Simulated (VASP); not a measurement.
The system is Na.

```xyz
2
Lattice="3.7640 0.0000 0.0000 -1.8820 3.2598 0.0000 0.0000 0.0000 6.1467" Properties=species:S:1:pos:R:3 pbc="T T T"
Na    0.0000    2.1732    1.5367
Na    1.8820    1.0866    4.6100
```

This isn't the form of Na at room conditions, which is bcc.

- Program: VASP 6.6.1
- Task: relaxation of cell and atoms
- Functional: RPBE
- Potentials or basis: VASP PAW PBE potentials, release 64 (Na_pv)
- Cutoff: 600 eV
- k mesh: 10 × 10 × 5
- Occupations: fermi-dirac, width 0.1 eV
- Spin: no spin polarisation

At the start: pressure 0.4 GPa; volume 37.71 Å³/atom.

Question: Where does the relaxation end?

Answer: Over 5 steps the energy falls by 2.3 meV/atom and the volume is 39.77 Å³/atom (+5.5 %); space group P6_3/mmc (No. 194, to 0.1 Å) before and after.

Step by step:
| step | energy change (eV) | largest force (eV/Å) | pressure (GPa) | volume (Å³) |
| --- | --- | --- | --- | --- |
| 1 | 0.0000 | 0.0000 | 0.42 | 75.42 |
| 2 | -0.0022 | 0.0000 | 0.27 | 76.50 |
| 3 | -0.0044 | 0.0000 | 0.09 | 78.47 |
| 4 | -0.0022 | 0.0000 | -0.23 | 82.49 |
| 5 | -0.0046 | 0.0000 | -0.02 | 79.53 |

Final structure:
```
Na
1.0
     3.83118    0.00000    0.00000
    -1.91559    3.31790    0.00000
     0.00000    0.00000    6.25670
Na
2
Direct
  0.33333 0.66667 0.25000
  0.66667 0.33333 0.75000
```

Caveat: the PAW data sets were made with another functional, which shifts forces and pressure a little.

Cost: a run of the RPBE cell relaxation behind this (2 atoms in its input) needed 55 s of wall time on one MPI rank of Intel Xeon 6975P-C (Granite Rapids). Launch command: `mpirun -np 1 vasp_std > vasp.out`. The host was shared, so the time is rough.
